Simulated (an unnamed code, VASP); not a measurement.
# One calculation of Al3InSb4, two programs

File INCAR:

```
SYSTEM = Al3InSb4
PREC = Accurate ; ENCUT = 600
EDIFF = 1E-6 ; ISMEAR = 0
SIGMA = 0.02 ; LREAL = .FALSE.
LASPH = .TRUE. ; NELM = 80
ALGO = Normal ; ISIF = 3
LWAVE = .FALSE. ; LCHARG = .FALSE.
GGA = PE ; IBRION = 2
NSW = 100 ; EDIFFG = -0.01
LUSENCCL = .FALSE.
```

KPOINTS

```
regular mesh
0
G
  6 6 4
  0 0 0
```

File POSCAR:

```
Al3InSb4
1.0
    4.4916247293      0.0000000000      0.0000000000
    0.0000000000      4.4916247293      0.0000000000
    0.0000000000      0.0000000000     12.5203496719
Al In Sb
3 1 4
Direct
    0.0000000000      0.0000000000      0.2575753319
    0.5000000000      0.5000000000      0.5000000000
    0.0000000000      0.0000000000      0.7424246681
    0.5000000000      0.5000000000      0.0000000000
    0.5000000000      0.0000000000      0.8619590934
    0.0000000000      0.5000000000      0.1380409066
    0.5000000000      0.0000000000      0.3787922603
    0.0000000000      0.5000000000      0.6212077397
```

Input for the unnamed code:

```yaml
crystal:
  lattice:
    - [4.4916247293, 0.0, 0.0]
    - [0.0, 4.4916247293, 0.0]
    - [0.0, 0.0, 12.5203496719]
  atoms:
    - { symbol: Al, position: [0.0, 0.0, 0.2575753319] }
    - { symbol: Al, position: [0.5, 0.5, 0.5] }
    - { symbol: Al, position: [0.0, 0.0, 0.7424246681] }
    - { symbol: In, position: [0.5, 0.5, 0.0] }
    - { symbol: Sb, position: [0.5, 0.0, 0.8619590934] }
    - { symbol: Sb, position: [0.0, 0.5, 0.1380409066] }
    - { symbol: Sb, position: [0.5, 0.0, 0.3787922603] }
    - { symbol: Sb, position: [0.0, 0.5, 0.6212077397] }
basis:
  ecutwfc: 420
kpoints:
  mp_grid: { grid: [6, 6, 4] }
hamiltonian:
  xc: pbe
scf:
  occupations: { method: gaussian, width: 0.02 }
output:
  forces: true
  stress: true
  eigenvalues: true
relax:
  adjacent_minimum: "off"
  f_tol: 0.01
  max_steps: 80
  cell: { stress_tol: 0.05 }
```

Alike in both runs: task relaxation of cell and atoms; functional PBE; k mesh 6 × 6 × 4; occupations gaussian, width 0.02 eV; no spin polarisation.

|  | VASP | unnamed code |
| --- | --- | --- |
| version | VASP 6.6.1 | unnamed code |
| potentials or method | VASP PAW PBE potentials, release 64 (Al, In_d, Sb), cutoff 600 eV | scalar-relativistic, plane waves, PAW |
| valence electrons in the cell | 42 | 82 |

```csv
,VASP,unnamed code,unnamed code less VASP
"gap on the k mesh at the Fermi level, each at its own relaxed structure (eV)",0.71,0.72,+0.010
relaxed volume (Å³/atom),31.68,31.61,-0.069
relaxed cell length with the largest relative difference (Å),4.476,4.473,-0.0036
```

VASP's potentials hold 42 valence electrons a cell and the unnamed code's 82, so a difference there can come from the potentials and not from the codes.

Neither program's run includes spin-orbit coupling.

Run times:

|  | unnamed code | VASP |
| --- | --- | --- |
| wall time | 62 s | not given |
| run on | 1 thread | 1 MPI rank |
| processor | AMD EPYC 9R45 (Zen 5) | AMD EPYC 7R13 (Zen 3) |
| GPUs | none | 1 NVIDIA H100 GPU |
| launch command | `dft run input.yaml --threads 1 --pin off --max-ram 2560MiB --backend cpu --events-out ev --progress --plain --runs-dir out` | `mpirun -np 1 vasp_std > vasp.out` |

Each run was timed once on a host shared with other jobs, which can slow it. The unnamed code's time covers its whole relaxation, of 5 steps. The unnamed code was a development build.
